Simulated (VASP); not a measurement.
InGa3N4, 8 atoms in the cell. The typed cell holds 8 atoms: a = 3.320 Å, b = 3.274 Å, c = 10.894 Å, α = 88.88°, β = 91.91°, γ = 119.77°.  This cell differs from its parent crystal: atoms moved at random and the cell strained at random.

| Item | Value |
| --- | --- |
| Program | VASP 6.6.1 |
| Task | single point |
| Functional | PBEsol |
| Potentials or basis | VASP PAW PBE potentials, release 64 (In_d, Ga_d, N) |
| Cutoff | 600 eV |
| k mesh | 12 × 12 × 4 |
| Occupations | gaussian, width 0.05 eV |
| Spin | no spin polarisation |
| Dipole correction | no |
| Further INCAR settings | ALGO = Normal; EDIFF = 1e-06; NBANDS = 46 |

Potentials or basis: VASP PAW PBE potentials, release 64 (In_d, Ga_d, N).

Launch:

```sh
$ cat potpaw_PBE.64/In_d/POTCAR potpaw_PBE.64/Ga_d/POTCAR potpaw_PBE.64/N/POTCAR > POTCAR
$ mpirun -np 1 vasp_std > vasp.out
```

Hardware: 1 thread of Intel Xeon 8259CL (shared host).

Task: Estimate the wall time of this run.

Result: It took 62 min on 1 thread of Intel Xeon 8259CL, on a shared host, peak memory 1.3 GiB. Counts: scf iterations 17, k points 292.
